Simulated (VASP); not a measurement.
# MgCl4 (Fm-3m) in VASP: single point with PBE

Aim: the single point of MgCl4 with PBE.

Program: VASP 6.6.1. These are calculated values, not measurements. Logs are shortened: lines on timing, memory, paths and dates and some standing lists are left out, and cuts for length are marked.

### 1 The cell of the first run

Symmetry: Fm-3m, No. 225, cubic system. The conventional cell has a = 10.446 Å, b = 10.446 Å, c = 10.446 Å, α = 90.00°, β = 90.00°, γ = 90.00°. Within 3.4 Å of Mg (site symmetry m-3m) lie 8 Cl at 2.61 Å. Within 5.6 Å of Mg (site symmetry m-3m) lie 24 Cl at 4.28 Å and 6 Mg at 5.22 Å. Cl (site symmetry 3m) has 1 Mg at 2.61 Å and 6 Cl at 3.01 to 3.12 Å within 3.4 Å.

The cell was generated, and may not be a known phase.

### 2 Single point, PBE

Contents of INCAR:

```
SYSTEM = MgCl4
  PREC = Accurate
  ENCUT = 600
  EDIFF = 1E-6
  ISMEAR = 0
  SIGMA = 0.2
  LREAL = .FALSE.
  LASPH = .TRUE.
  NELM = 120
  ALGO = Normal
  ISIF = 2
  LWAVE = .FALSE.
  LCHARG = .FALSE.
  GGA = PE
  NBANDS = 41
  GGA_COMPAT = .FALSE.
```

Contents of KPOINTS:

```
regular mesh
0
G
  3 3 3
  0 0 0
```

Contents of POSCAR:

```
MgCl4
1.0
    0.0000000000      5.2229264102      5.2229264102
    5.2229264102      0.0000000000      5.2229264102
    5.2229264102      5.2229264102      0.0000000000
Mg Cl
2 8
Direct
    0.5000000000      0.5000000000      0.5000000000
    0.0000000000      0.0000000000      0.0000000000
    0.6442489649      0.6442489649      0.6442489649
    0.6442489649      0.6442489649      0.0672531052
    0.6442489649      0.0672531052      0.6442489649
    0.0672531052      0.6442489649      0.6442489649
    0.3557510351      0.3557510351      0.9327468948
    0.3557510351      0.3557510351      0.3557510351
    0.3557510351      0.9327468948      0.3557510351
    0.9327468948      0.3557510351      0.3557510351
```

Potentials or basis: VASP PAW PBE potentials, release 64 (Mg, Cl).

On the command line:

```bash
> cat potpaw_PBE.64/Mg/POTCAR potpaw_PBE.64/Cl/POTCAR > POTCAR
> mpirun -np 1 vasp_std > vasp.out
```

OUTCAR:

```text
SYSTEM = MgCl4
   PREC = Accurate
   ENCUT = 600
   EDIFF = 1E-6
   ISMEAR = 0
   LREAL = .FALSE.
   LASPH = .TRUE.
   NELM = 120
   ISIF = 2
   GGA = PE

 ion  position               nearest neighbor table
   1  0.500  0.500  0.500-   3 2.61   8 2.61   5 2.61   6 2.61   7 2.61   4 2.61   9 2.61  10 2.61

   2  0.000  0.000  0.000-
   3  0.644  0.644  0.644-   1 2.61
   4  0.644  0.644  0.067-   1 2.61
   5  0.644  0.067  0.644-   1 2.61
   6  0.067  0.644  0.644-   1 2.61
   7  0.356  0.356  0.933-   1 2.61
   8  0.356  0.356  0.356-   1 2.61
   9  0.356  0.933  0.356-   1 2.61
  10  0.933  0.356  0.356-   1 2.61

  LATTYP: Found a face centered cubic cell.
 ALAT       =    10.4458528204

  Lattice vectors:

 A1 = (   0.0000000000,   5.2229264102,   5.2229264102)
 A2 = (   5.2229264102,   0.0000000000,   5.2229264102)
 A3 = (   5.2229264102,   5.2229264102,   0.0000000000)

Analysis of symmetry for initial positions (statically):
=====================================================================
 Subroutine PRICEL returns:
 Original cell was already a primitive cell.

 Routine SETGRP: Setting up the symmetry group for a
 face centered cubic supercell.

 Subroutine GETGRP returns: Found 48 space group operations
 (whereof 48 operations were pure point group operations)
 out of a pool of 48 trial point group operations.

The static configuration has the point symmetry O_h .

Analysis of symmetry for dynamics (positions and initial velocities):
=====================================================================
 Subroutine PRICEL returns:
 Original cell was already a primitive cell.

 Routine SETGRP: Setting up the symmetry group for a
 face centered cubic supercell.

 Subroutine GETGRP returns: Found 48 space group operations
 (whereof 48 operations were pure point group operations)
 out of a pool of 48 trial point group operations.

The dynamic configuration has the point symmetry O_h .

 Subroutine INISYM returns: Found 48 space group operations
 (whereof 48 operations are pure point group operations),
 and found     1 'primitive' translations

----------------------------------------------------------------------------------------

                                     Primitive cell

  volume of cell :     284.9520

  direct lattice vectors                    reciprocal lattice vectors
     0.000000000  5.222926410  5.222926410    -0.095731772  0.095731772  0.095731772
     5.222926410  0.000000000  5.222926410     0.095731772 -0.095731772  0.095731772
     5.222926410  5.222926410  0.000000000     0.095731772  0.095731772 -0.095731772

  length of vectors
     7.386333365  7.386333365  7.386333365     0.165812293  0.165812293  0.165812293

  position of ions in fractional coordinates (direct lattice)
     0.500000000  0.500000000  0.500000000
     0.000000000  0.000000000  0.000000000
     0.644248965  0.644248965  0.644248965
     0.644248965  0.644248965  0.067253105
     0.644248965  0.067253105  0.644248965
     0.067253105  0.644248965  0.644248965
     0.355751035  0.355751035  0.932746895
     0.355751035  0.355751035  0.355751035
     0.355751035  0.932746895  0.355751035
     0.932746895  0.355751035  0.355751035

  ion indices of the primitive-cell ions
   primitive index   ion index
                 1           1
                 2           2
                 3           3
                 4           4
                 5           5
                 6           6
                 7           7
                 8           8
                 9           9
                10          10

----------------------------------------------------------------------------------------

 KPOINTS: regular mesh

Automatic generation of k-mesh.
 Grid dimensions read from file:
 generate k-points for:    3    3    3

 Generating k-lattice:

  Cartesian coordinates                     Fractional coordinates (reciprocal lattice)
    -0.031910591  0.031910591  0.031910591     0.333333333  0.000000000  0.000000000
     0.031910591 -0.031910591  0.031910591     0.000000000  0.333333333  0.000000000
     0.031910591  0.031910591 -0.031910591     0.000000000  0.000000000  0.333333333

  Length of vectors
     0.055270764  0.055270764  0.055270764

  Shift w.r.t. Gamma in fractional coordinates (k-lattice)
     0.000000000  0.000000000  0.000000000

 Subroutine IBZKPT returns following result:
 ===========================================

 Found      4 irreducible k-points:

 Following reciprocal coordinates:
            Coordinates               Weight
  0.000000  0.000000  0.000000      1.000000
  0.333333  0.000000  0.000000      8.000000
  0.333333  0.333333  0.000000      6.000000
 -0.333333  0.333333  0.000000     12.000000
   k-points           NKPTS =      4   k-points in BZ     NKDIM =      4   number of bands    NBANDS=     41
   number of dos      NEDOS =    301   number of ions     NIONS =     10
   total plane-waves  NPLWV = 216000
   dimension x,y,z NGX =    60 NGY =   60 NGZ =   60
   dimension x,y,z NGXF=   120 NGYF=  120 NGZF=  120
   ions per type =               2   8
   NGX,Y,Z   is equivalent  to a cutoff of  13.50, 13.50, 13.50 a.u.
   NGXF,Y,Z  is equivalent  to a cutoff of  27.01, 27.01, 27.01 a.u.
 SYSTEM =  MgCl4
   PREC   = accura    normal or accurate (medium, high low for compatibility)
   ISTART =      0    job   : 0-new  1-cont  2-samecut
   ICHARG =      2    charge: 1-file 2-atom 10-const
   ISPIN  =      1    spin polarized calculation?
   LNONCOLLINEAR =      F non collinear calculations
   LSORBIT =      F    spin-orbit coupling
   LASPH  =      T    aspherical Exc in radial PAW
   ENCUT  =  600.0 eV  44.10 Ry    6.64 a.u.  14.75 14.75 14.75*2*pi/ulx,y,z
   NELM   =    120;   NELMIN=  2; NELMDL= -5     # of ELM steps
   EDIFF  = 0.1E-05   stopping-criterion for ELM
   LREAL  =      F    real-space projection
   EDIFFG = 0.1E-04   stopping-criterion for IOM
   NSW    =      0    number of steps for IOM
   IBRION =     -1    ionic relax: 0-MD 1-quasi-New 2-CG
   NFREE  =      0    steps in history (QN), initial steepest desc. (CG)
   ISIF   =      2    stress and relaxation
   ISYM   =      2    0-nonsym 1-usesym 2-fastsym
   POTIM  = 0.5000    time-step for ionic-motion
   TEBEG  =    0.0;   TEEND  =   0.0 temperature during run
   PSTRESS=    0.0 pullay stress
   NELECT =      60.0000    total number of electrons
   NUPDOWN=      -1.0000    fix difference up-down
   EMIN   =  10.00;   EMAX   =-10.00  energy-range for DOS
   EFERMI =   0.00;   METHOD = LEGACY
   ISMEAR =     0;   SIGMA  =   0.20  broadening in eV -4-tet -1-fermi 0-gaus
   EFERMI_NEDOS =   21; number of points for ismear=-14 and -15
   IALGO  =     38    algorithm
   IMIX   =      4    mixing-type and parameters
     AMIX     =   0.40;   BMIX     =  1.00
     AMIX_MAG =   1.60;   BMIX_MAG =  1.00
  volume/ion in A,a.u.               =      28.50       192.30
  Fermi-wavevector in a.u.,A,eV,Ry     =   0.973946  1.840490 12.906077  0.948570
  Thomas-Fermi vector in A             =   2.104366
   LORBIT       =      0    0 simple, 1 ext, 2 COOP (PROOUT), +10 PAW based schemes
   GGA     = PE    functional components
   LHFCALC =     F    Hartree Fock is set to
   AEXX    =    0.0000 exact exchange contribution
   IVDW    =     0    specifies the selected vdW correction
   LEPSILON=     F    determine dielectric tensor
   LRPA    =     F    only Hartree local field effects (RPA)
 non-spin polarized calculation
 Gauss-broadening in eV      SIGMA  =   0.20
  energy-cutoff  :      600.00
  volume of cell :      284.95
 maximum number of plane-waves:      9531
   NGX = 29   NGY = 29   NGZ = 29

 number of electron      59.9999998 magnetization

 Free energy of the ion-electron system (eV)
  ---------------------------------------------------
  ext. energy  EPLUGINS =         0.00000000
  ---------------------------------------------------
  free energy    TOTEN  =       -18.19465529 eV

  energy without entropy =      -17.82309899  energy(sigma->0) =      -18.00887714

 E-fermi :   0.0521     XC(G=0):  -7.7456

 val. band max:        0.0291424026   @ k =   0.3333   0.3333   0.0000
 cond. band min:       0.0695888735   @ k =   0.3333   0.0000   0.0000
 fundamental gap:      0.0404464709
 Fermi energy:         0.0520677558

 k-point     1 :       0.0000    0.0000    0.0000
  band No.  band energies     occupation
      1     -14.5688      2.00000
      2     -13.5870      2.00000
      3     -13.5870      2.00000
      4     -13.5870      2.00000
      5     -13.3765      2.00000
      6     -13.2205      2.00000
[... 33 lines left out ...]
     40       8.0507      0.00000
     41       8.6073      0.00000

 k-point     2 :       0.3333    0.0000    0.0000
  band No.  band energies     occupation
      1     -14.4085      2.00000
      2     -13.9040      2.00000
      3     -13.6049      2.00000
      4     -13.6049      2.00000
      5     -13.5095      2.00000
      6     -13.2005      2.00000
[... 33 lines left out ...]
     40       8.3924      0.00000
     41       8.6517      0.00000

 k-point     3 :       0.3333    0.3333    0.0000
  band No.  band energies     occupation
      1     -14.3528      2.00000
      2     -13.8656      2.00000
      3     -13.6912      2.00000
      4     -13.6232      2.00000
      5     -13.6232      2.00000
      6     -13.1799      2.00000
[... 33 lines left out ...]
     40       8.3896      0.00000
     41       8.6427      0.00000

 k-point     4 :      -0.3333    0.3333    0.0000
  band No.  band energies     occupation
      1     -14.1907      2.00000
      2     -14.0258      2.00000
      3     -13.8983      2.00000
      4     -13.6222      2.00000
      5     -13.3686      2.00000
      6     -13.2812      2.00000
[... 33 lines left out ...]
     40       8.1536      0.00000
     41       8.3071      0.00000

------------------------ aborting loop because EDIFF is reached ----------------------------------------

  FORCE on cell =-STRESS in cart. coord.  units (eV):
  Direction    XX          YY          ZZ          XY          YZ          ZX
  --------------------------------------------------------------------------------------
  -------------------------------------------------------------------------------------
  Total       -0.2335881     -0.2335881     -0.2335881      0.0000000      0.0000000     -0.0000000
  in kB       -1.3133776     -1.3133776     -1.3133776      0.0000000      0.0000000     -0.0000000
  external PRESSURE =      -1.3133776 kB  Pullay stress =       0.0000000 kB

 VOLUME and BASIS-vectors are now :
 -----------------------------------------------------------------------------
  energy-cutoff  :      600.00
  volume of cell :      284.95
      direct lattice vectors                 reciprocal lattice vectors
     0.000000000  5.222926410  5.222926410    -0.095731772  0.095731772  0.095731772
     5.222926410  0.000000000  5.222926410     0.095731772 -0.095731772  0.095731772
     5.222926410  5.222926410  0.000000000     0.095731772  0.095731772 -0.095731772

 POSITION                                       TOTAL-FORCE (eV/Angst)
 -----------------------------------------------------------------------------------
      5.22293      5.22293      5.22293        -0.000000     -0.000000     -0.000000
      0.00000      0.00000      0.00000        -0.000000     -0.000000     -0.000000
      6.72973      6.72973      6.72973        -0.010829     -0.010829     -0.010829
      3.71612      3.71612      6.72973         0.010829      0.010829     -0.010829
      3.71612      6.72973      3.71612         0.010829     -0.010829      0.010829
      6.72973      3.71612      3.71612        -0.010829      0.010829      0.010829
      6.72973      6.72973      3.71612        -0.010829     -0.010829      0.010829
      3.71612      3.71612      3.71612         0.010829      0.010829      0.010829
      6.72973      3.71612      6.72973        -0.010829      0.010829     -0.010829
      3.71612      6.72973      6.72973         0.010829     -0.010829     -0.010829
 -----------------------------------------------------------------------------------
    total drift:                                0.000000      0.000000      0.000000

  FREE ENERGIE OF THE ION-ELECTRON SYSTEM (eV)
  ---------------------------------------------------
  free  energy   TOTEN  =       -18.1946552908 eV

  energy  without entropy=      -17.8230989889  energy(sigma->0) =      -18.00887714
```

Wall time 2.3 min (1 thread of Intel Xeon (Emerald Rapids), shared host); peak memory 0.49 GiB.

Results:

| Property | Result |
| --- | --- |
| Free energy | -18.1947 eV |
| Pressure | -0.1 GPa |
| Largest force | 0.019 eV/Å |
| Band gap on the k mesh | zero (bands 30 and 31 overlap by 0.03 eV) |

Forces on the atoms (eV/Å):
```
Mg   0.000  0.000  0.000
Mg   0.000  0.000  0.000
Cl  -0.011 -0.011 -0.011
Cl   0.011  0.011 -0.011
Cl   0.011 -0.011  0.011
Cl  -0.011  0.011  0.011
Cl  -0.011 -0.011  0.011
Cl   0.011  0.011  0.011
Cl  -0.011  0.011 -0.011
Cl   0.011 -0.011 -0.011
```

The gap in the log of VASP goes by the Fermi energy; the results here count the filled bands.